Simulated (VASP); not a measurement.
# CdHg2Se3 (P6_3mc) in VASP: single point with PBE

Aim: the single point of CdHg2Se3 with PBE.

Program: VASP 6.6.1. These are calculated values, not measurements. Logs are shortened: lines on timing, memory, paths and dates and some standing lists are left out, and cuts for length are marked.

## (1) The cell of the first run

The structure is hexagonal, space group P6_3mc (No. 186). Conventional cell: a = 4.413 Å, b = 4.413 Å, c = 21.624 Å, α = 90.00°, β = 90.00°, γ = 120.00°. Within 3.5 Å of Cd (site symmetry 3m) lie 4 Se at 2.69 to 2.70 Å. Hg (site symmetry 3m) has 4 Se at 2.71 to 2.72 Å within 3.6 Å. Within 3.6 Å of Hg (site symmetry 3m) lie 4 Se at 2.70 to 2.72 Å. Se (site symmetry 3m) has 3 Cd at 2.69 Å and 1 Hg at 2.72 Å within 3.5 Å. Within 3.6 Å of Se (site symmetry 3m) lie 4 Hg at 2.71 to 2.72 Å. Within 3.6 Å of Se (site symmetry 3m) lie 1 Cd at 2.70 Å and 3 Hg at 2.70 Å.

## (2) Single point, PBE

File INCAR:

```
SYSTEM = CdHg2Se3
  PREC = Accurate
  ENCUT = 500
  EDIFF = 1E-6
  ISMEAR = 0
  SIGMA = 0.1
  LREAL = .False.
  LASPH = .True.
  NELM = 120
  ALGO = Normal
  ISIF = 2
  LWAVE = .False.
  LCHARG = .False.
  GGA = PE
  NBANDS = 66
  GGA_COMPAT = .False.
```

File KPOINTS:

```
regular mesh
0
Gamma
  6 6 1
  0 0 0
```

File POSCAR:

```
CdHg2Se3
1.0
    4.4131039000      0.0000000000      0.0000000000
   -2.2065520000      3.8218601000      0.0000000000
    0.0000000000      0.0000000000     21.6237830000
Cd Hg Se
2 4 6
Direct
    0.6666667000      0.3333333000      0.6661030000
    0.3333333000      0.6666667000      0.1661030000
    0.6666667000      0.3333333000      0.0005720000
    0.6666667000      0.3333333000      0.3327900000
    0.3333333000      0.6666667000      0.5005720000
    0.3333333000      0.6666667000      0.8327900000
    0.6666667000      0.3333333000      0.1262640000
    0.6666667000      0.3333333000      0.4583820000
    0.6666667000      0.3333333000      0.7908880000
    0.3333333000      0.6666667000      0.2908880000
    0.3333333000      0.6666667000      0.6262640000
    0.3333333000      0.6666667000      0.9583820000
```

Potentials or basis: VASP PAW PBE potentials, release 64 (Cd, Hg, Se).

Launch:

```bash
> cat potpaw_PBE.64/Cd/POTCAR potpaw_PBE.64/Hg/POTCAR potpaw_PBE.64/Se/POTCAR > POTCAR
> mpirun -np 1 vasp_std > vasp.out
```

OUTCAR:

```text
SYSTEM = CdHg2Se3
   PREC = Accurate
   ENCUT = 500
   EDIFF = 1E-6
   ISMEAR = 0
   LREAL = .False.
   LASPH = .True.
   NELM = 120
   ISIF = 2
   GGA = PE

 ion  position               nearest neighbor table
   1  0.667  0.333  0.666-  11 2.69  11 2.69  11 2.69   9 2.70
   2  0.333  0.667  0.166-   7 2.69   7 2.69   7 2.69  10 2.70
   3  0.667  0.333  0.001-  12 2.71  12 2.71  12 2.71   7 2.72
   4  0.667  0.333  0.333-  10 2.70  10 2.70  10 2.70   8 2.72
   5  0.333  0.667  0.501-   8 2.71   8 2.71   8 2.71  11 2.72
   6  0.333  0.667  0.833-   9 2.70   9 2.70   9 2.70  12 2.72
   7  0.667  0.333  0.126-   2 2.69   2 2.69   2 2.69   3 2.72
   8  0.667  0.333  0.458-   5 2.71   5 2.71   5 2.71   4 2.72
   9  0.667  0.333  0.791-   1 2.70   6 2.70   6 2.70   6 2.70
  10  0.333  0.667  0.291-   2 2.70   4 2.70   4 2.70   4 2.70
  11  0.333  0.667  0.626-   1 2.69   1 2.69   1 2.69   5 2.72
  12  0.333  0.667  0.958-   3 2.71   3 2.71   3 2.71   6 2.72

  LATTYP: Found a hexagonal cell.
 ALAT       =     4.4131039000
 C/A-ratio  =     4.8999034444

  Lattice vectors:

 A1 = (   4.4131039000,   0.0000000000,   0.0000000000)
 A2 = (  -2.2065520000,   3.8218601000,   0.0000000000)
 A3 = (   0.0000000000,   0.0000000000,  21.6237830000)

Analysis of symmetry for initial positions (statically):
=====================================================================
 Subroutine PRICEL returns:
 Original cell was already a primitive cell.

 Routine SETGRP: Setting up the symmetry group for a
 hexagonal supercell.

 Subroutine GETGRP returns: Found 12 space group operations
 (whereof  6 operations were pure point group operations)
 out of a pool of 24 trial point group operations.

The static configuration has the point symmetry C_3v.
 The point group associated with its full space group is C_6v.

Analysis of symmetry for dynamics (positions and initial velocities):
=====================================================================
 Subroutine PRICEL returns:
 Original cell was already a primitive cell.

 Routine SETGRP: Setting up the symmetry group for a
 hexagonal supercell.

 Subroutine GETGRP returns: Found 12 space group operations
 (whereof  6 operations were pure point group operations)
 out of a pool of 24 trial point group operations.

The dynamic configuration has the point symmetry C_3v.
 The point group associated with its full space group is C_6v.

 Subroutine INISYM returns: Found 12 space group operations
 (whereof  6 operations are pure point group operations),
 and found     1 'primitive' translations

----------------------------------------------------------------------------------------

                                     Primitive cell

  volume of cell :     364.7125

  direct lattice vectors                    reciprocal lattice vectors
     4.413103900  0.000000000  0.000000000     0.226597883  0.130826351  0.000000000
    -2.206552000  3.821860100  0.000000000     0.000000000  0.261652696  0.000000000
     0.000000000  0.000000000 21.623783000     0.000000000  0.000000000  0.046245377

  length of vectors
     4.413103900  4.413103936 21.623783000     0.261652698  0.261652696  0.046245377

  position of ions in fractional coordinates (direct lattice)
     0.666666700  0.333333300  0.666103000
     0.333333300  0.666666700  0.166103000
     0.666666700  0.333333300  0.000572000
     0.666666700  0.333333300  0.332790000
     0.333333300  0.666666700  0.500572000
     0.333333300  0.666666700  0.832790000
     0.666666700  0.333333300  0.126264000
     0.666666700  0.333333300  0.458382000
     0.666666700  0.333333300  0.790888000
     0.333333300  0.666666700  0.290888000
     0.333333300  0.666666700  0.626264000
     0.333333300  0.666666700  0.958382000

  ion indices of the primitive-cell ions
   primitive index   ion index
                 1           1
                 2           2
                 3           3
                 4           4
                 5           5
                 6           6
                 7           7
                 8           8
                 9           9
                10          10
                11          11
                12          12

----------------------------------------------------------------------------------------

 KPOINTS: regular mesh

Automatic generation of k-mesh.
 Grid dimensions read from file:
 generate k-points for:    6    6    1

 Generating k-lattice:

  Cartesian coordinates                     Fractional coordinates (reciprocal lattice)
     0.037766314  0.021804392  0.000000000     0.166666667  0.000000000  0.000000000
     0.000000000  0.043608783  0.000000000     0.000000000  0.166666667  0.000000000
     0.000000000  0.000000000  0.046245377     0.000000000  0.000000000  1.000000000

  Length of vectors
     0.043608783  0.043608783  0.046245377

  Shift w.r.t. Gamma in fractional coordinates (k-lattice)
     0.000000000  0.000000000  0.000000000

 Subroutine IBZKPT returns following result:
 ===========================================

 Found      7 irreducible k-points:

 Following reciprocal coordinates:
            Coordinates               Weight
  0.000000  0.000000  0.000000      1.000000
  0.166667  0.000000  0.000000      6.000000
  0.333333  0.000000  0.000000      6.000000
  0.500000  0.000000  0.000000      3.000000
  0.166667  0.166667  0.000000      6.000000
  0.333333  0.166667  0.000000     12.000000
  0.333333  0.333333  0.000000      2.000000
   k-points           NKPTS =      7   k-points in BZ     NKDIM =      7   number of bands    NBANDS=     66
   number of dos      NEDOS =    301   number of ions     NIONS =     12
   total plane-waves  NPLWV = 163840
   dimension x,y,z NGX =    32 NGY =   32 NGZ =  160
   dimension x,y,z NGXF=    64 NGYF=   64 NGZF=  320
   ions per type =               2   4   6
   NGX,Y,Z   is equivalent  to a cutoff of  12.05, 12.05, 12.30 a.u.
   NGXF,Y,Z  is equivalent  to a cutoff of  24.11, 24.11, 24.60 a.u.
 SYSTEM =  CdHg2Se3
   PREC   = accura    normal or accurate (medium, high low for compatibility)
   ISTART =      0    job   : 0-new  1-cont  2-samecut
   ICHARG =      2    charge: 1-file 2-atom 10-const
   ISPIN  =      1    spin polarized calculation?
   LNONCOLLINEAR =      F non collinear calculations
   LSORBIT =      F    spin-orbit coupling
   LASPH  =      T    aspherical Exc in radial PAW
   ENCUT  =  500.0 eV  36.75 Ry    6.06 a.u.   8.05  8.05 39.43*2*pi/ulx,y,z
   NELM   =    120;   NELMIN=  2; NELMDL= -5     # of ELM steps
   EDIFF  = 0.1E-05   stopping-criterion for ELM
   LREAL  =      F    real-space projection
   EDIFFG = 0.1E-04   stopping-criterion for IOM
   NSW    =      0    number of steps for IOM
   IBRION =     -1    ionic relax: 0-MD 1-quasi-New 2-CG
   NFREE  =      0    steps in history (QN), initial steepest desc. (CG)
   ISIF   =      2    stress and relaxation
   ISYM   =      2    0-nonsym 1-usesym 2-fastsym
   POTIM  = 0.5000    time-step for ionic-motion
   TEBEG  =    0.0;   TEEND  =   0.0 temperature during run
   PSTRESS=    0.0 pullay stress
   NELECT =     108.0000    total number of electrons
   NUPDOWN=      -1.0000    fix difference up-down
   EMIN   =  10.00;   EMAX   =-10.00  energy-range for DOS
   EFERMI =   0.00;   METHOD = LEGACY
   ISMEAR =     0;   SIGMA  =   0.10  broadening in eV -4-tet -1-fermi 0-gaus
   EFERMI_NEDOS =   21; number of points for ismear=-14 and -15
   IALGO  =     38    algorithm
   IMIX   =      4    mixing-type and parameters
     AMIX     =   0.40;   BMIX     =  1.00
     AMIX_MAG =   1.60;   BMIX_MAG =  1.00
  volume/ion in A,a.u.               =      30.39       205.10
  Fermi-wavevector in a.u.,A,eV,Ry     =   1.091187  2.062045 16.200310  1.190689
  Thomas-Fermi vector in A             =   2.227427
   LORBIT       =      0    0 simple, 1 ext, 2 COOP (PROOUT), +10 PAW based schemes
   GGA     = PE    functional components
   LHFCALC =     F    Hartree Fock is set to
   AEXX    =    0.0000 exact exchange contribution
   IVDW    =     0    specifies the selected vdW correction
   LEPSILON=     F    determine dielectric tensor
   LRPA    =     F    only Hartree local field effects (RPA)
 non-spin polarized calculation
 Gauss-broadening in eV      SIGMA  =   0.10
  energy-cutoff  :      500.00
  volume of cell :      364.71
 maximum number of plane-waves:      9310
   NGX = 17   NGY = 17   NGZ = 79

 number of electron     108.0000001 magnetization

 Free energy of the ion-electron system (eV)
  ---------------------------------------------------
  ext. energy  EPLUGINS =         0.00000000
  ---------------------------------------------------
  free energy    TOTEN  =       -27.25715491 eV

  energy without entropy =      -27.25284923  energy(sigma->0) =      -27.25500207

 E-fermi :   0.8603     XC(G=0):  -8.6325

 val. band max:        0.8466631138   @ k =   0.0000   0.0000   0.0000
 cond. band min:       1.7800841472   @ k =   0.0000   0.0000   0.0000
 fundamental gap:      0.9334210334
 Fermi energy:         0.8602698603

 k-point     1 :       0.0000    0.0000    0.0000
  band No.  band energies     occupation
      1     -11.9038      2.00000
      2     -11.8550      2.00000
      3     -11.7523      2.00000
      4     -11.6541      2.00000
      5     -11.5434      2.00000
      6     -11.4946      2.00000
[... 58 lines left out ...]
     65       6.5829      0.00000
     66       6.5886      0.00000

 k-point     2 :       0.1667    0.0000    0.0000
  band No.  band energies     occupation
      1     -11.8226      2.00000
      2     -11.7794      2.00000
      3     -11.6848      2.00000
      4     -11.5993      2.00000
      5     -11.4993      2.00000
      6     -11.4577      2.00000
[... 58 lines left out ...]
     65       6.0789      0.00000
     66       6.7573      0.00000

 k-point     3 :       0.3333    0.0000    0.0000
  band No.  band energies     occupation
      1     -11.6441      2.00000
      2     -11.6168      2.00000
      3     -11.5430      2.00000
      4     -11.4934      2.00000
      5     -11.4151      2.00000
      6     -11.3935      2.00000
[... 58 lines left out ...]
     65       5.7897      0.00000
     66       6.2663      0.00000

 k-point     4 :       0.5000    0.0000    0.0000
  band No.  band energies     occupation
      1     -11.5377      2.00000
      2     -11.5244      2.00000
      3     -11.4674      2.00000
      4     -11.4476      2.00000
      5     -11.3787      2.00000
      6     -11.3727      2.00000
[... 58 lines left out ...]
     65       5.7401      0.00000
     66       6.2884      0.00000

 k-point     5 :       0.1667    0.1667    0.0000
  band No.  band energies     occupation
      1     -11.6918      2.00000
      2     -11.6595      2.00000
      3     -11.5797      2.00000
      4     -11.5191      2.00000
      5     -11.4355      2.00000
      6     -11.4078      2.00000
[... 58 lines left out ...]
     65       5.7831      0.00000
     66       6.1485      0.00000

 k-point     6 :       0.3333    0.1667    0.0000
  band No.  band energies     occupation
      1     -11.5390      2.00000
      2     -11.5254      2.00000
      3     -11.4683      2.00000
      4     -11.4481      2.00000
      5     -11.3791      2.00000
      6     -11.3729      2.00000
[... 58 lines left out ...]
     65       6.0385      0.00000
     66       6.3893      0.00000

 k-point     7 :       0.3333    0.3333    0.0000
  band No.  band energies     occupation
      1     -11.4708      2.00000
      2     -11.4708      2.00000
      3     -11.4350      2.00000
      4     -11.4350      2.00000
      5     -11.3680      2.00000
      6     -11.3680      2.00000
[... 58 lines left out ...]
     65       6.5618      0.00000
     66       6.6761      0.00000

------------------------ aborting loop because EDIFF is reached ----------------------------------------

  FORCE on cell =-STRESS in cart. coord.  units (eV):
  Direction    XX          YY          ZZ          XY          YZ          ZX
  --------------------------------------------------------------------------------------
  -------------------------------------------------------------------------------------
  Total        0.5508158      0.5508158      0.5341045     -0.0000000      0.0000000      0.0000000
  in kB        2.4197269      2.4197269      2.3463143     -0.0000000      0.0000000      0.0000000
  external PRESSURE =       2.3952561 kB  Pullay stress =       0.0000000 kB

 VOLUME and BASIS-vectors are now :
 -----------------------------------------------------------------------------
  energy-cutoff  :      500.00
  volume of cell :      364.71
      direct lattice vectors                 reciprocal lattice vectors
     4.413103900  0.000000000  0.000000000     0.226597883  0.130826351  0.000000000
    -2.206552000  3.821860100  0.000000000     0.000000000  0.261652696  0.000000000
     0.000000000  0.000000000 21.623783000     0.000000000  0.000000000  0.046245377

 POSITION                                       TOTAL-FORCE (eV/Angst)
 -----------------------------------------------------------------------------------
      2.20655      1.27395     14.40367        -0.000000     -0.000000      0.002108
     -0.00000      2.54791      3.59178         0.000000      0.000000      0.002108
      2.20655      1.27395      0.01237        -0.000000      0.000000      0.007476
      2.20655      1.27395      7.19618         0.000000     -0.000000      0.003470
     -0.00000      2.54791     10.82426         0.000000     -0.000000      0.007476
     -0.00000      2.54791     18.00807        -0.000000      0.000000      0.003470
      2.20655      1.27395      2.73031         0.000000      0.000000     -0.003757
      2.20655      1.27395      9.91195         0.000000     -0.000000     -0.007104
      2.20655      1.27395     17.10199         0.000000     -0.000000     -0.002193
     -0.00000      2.54791      6.29010        -0.000000      0.000000     -0.002193
     -0.00000      2.54791     13.54220        -0.000000      0.000000     -0.003757
     -0.00000      2.54791     20.72384        -0.000000      0.000000     -0.007104
 -----------------------------------------------------------------------------------
    total drift:                               -0.000413      0.000238      0.001309

  FREE ENERGIE OF THE ION-ELECTRON SYSTEM (eV)
  ---------------------------------------------------
  free  energy   TOTEN  =       -27.2571549071 eV

  energy  without entropy=      -27.2528492275  energy(sigma->0) =      -27.25500207
```

It took 4.1 min on 1 thread of Intel Xeon (Emerald Rapids), shared host; peak memory 0.45 GiB.

Results:

```yaml
Free_energy: -27.2572 eV
Pressure: 0.2 GPa
Largest_force: 0.007 eV/Å
Band_gap_on_the_k_mesh: zero (filled and empty bands touch)
```

Forces on the atoms (eV/Å):
```
Cd   0.000  0.000  0.002
Cd   0.000  0.000  0.002
Hg   0.000  0.000  0.007
Hg   0.000  0.000  0.003
Hg   0.000  0.000  0.007
Hg   0.000  0.000  0.003
Se   0.000  0.000 -0.004
Se   0.000  0.000 -0.007
Se   0.000  0.000 -0.002
Se   0.000  0.000 -0.002
Se   0.000  0.000 -0.004
Se   0.000  0.000 -0.007
```

Levels at points of the mesh, in eV from the Fermi level:
```csv
k point,band 51,band 52,band 53,band 54,band 55,band 56,band 57,band 58
"(0.00, 0.00, 0.00)",-0.13,-0.13,-0.10,-0.01,-0.01,0.92,1.02,1.18
"(0.50, 0.00, 0.00)",-1.20,-1.09,-1.05,-0.82,1.73,2.10,2.10,2.36
```

Caveat: semilocal functionals underestimate gaps, and a narrow one can read as zero; spin-orbit coupling is left out, which moves the levels of the heavy elements.

The gap in the log of VASP goes by the Fermi energy; the results here count the filled bands.